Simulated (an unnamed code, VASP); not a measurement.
Ge8Mo3W: VASP beside the unnamed code

```xyz
12
Lattice="2.3582 -4.1437 0.0000 2.3582 4.1437 0.0000 0.0000 0.0000 9.4471" Properties=species:S:1:pos:R:3 pbc="T T T"
Ge    2.3582   -1.3437    7.0811
Ge    2.3582    2.8028    4.7235
Ge    2.3582   -1.3437    2.3660
Ge    2.3582    2.8007    0.0000
Ge    2.3582    1.3437    7.0811
Ge    2.3582   -2.8028    4.7235
Ge    2.3582    1.3437    2.3660
Ge    2.3582   -2.8007    0.0000
Mo    0.0000    0.0000    7.0808
Mo    2.3582    0.0000    4.7235
Mo    0.0000    0.0000    2.3663
W     2.3582    0.0000    0.0000
```

Alike in both runs: functional PBE; k mesh 4 × 4 × 2; occupations gaussian, width 0.1 eV; no spin polarisation.

The unnamed code relaxed the structure, and its values are those at the end. VASP's run is a single point on that final structure, the one shown.

```csv
,VASP,unnamed code
version,VASP 6.6.1,unnamed code
potentials or method,"VASP PAW PBE potentials, release 64 (Ge_d, Mo_sv, W_sv)","scalar-relativistic, plane waves, PAW"
plane-wave cutoff (eV),500,420
valence electrons in the cell,168,168
```

|  | VASP | unnamed code | unnamed code less VASP |
| --- | --- | --- | --- |
| gap on the k mesh at the Fermi level (eV) | none | none | - |
| pressure (GPa) | 0.2 | 0.0 | -0.21 |
| rms of the force components (eV/Å) | 0.005 | 0.002 | -0.0026 |

A gap of «none» marks a metal or a gap that the smearing closes.

The k mesh is coarse, so the values compare programs but aren't converged. Spin-orbit coupling is off throughout.

Cost of the runs:

- unnamed code: 127 s of wall time on 1 thread of an Arm Neoverse V2, started by `dft run input.yaml --threads 1 --pin off --max-ram 2560MiB --backend cpu --events-out ev --progress --plain --runs-dir out`.

Each run was timed once on a shared host, so it is rough. The unnamed code's time covers its whole relaxation, of 7 steps. The unnamed code was a development build.
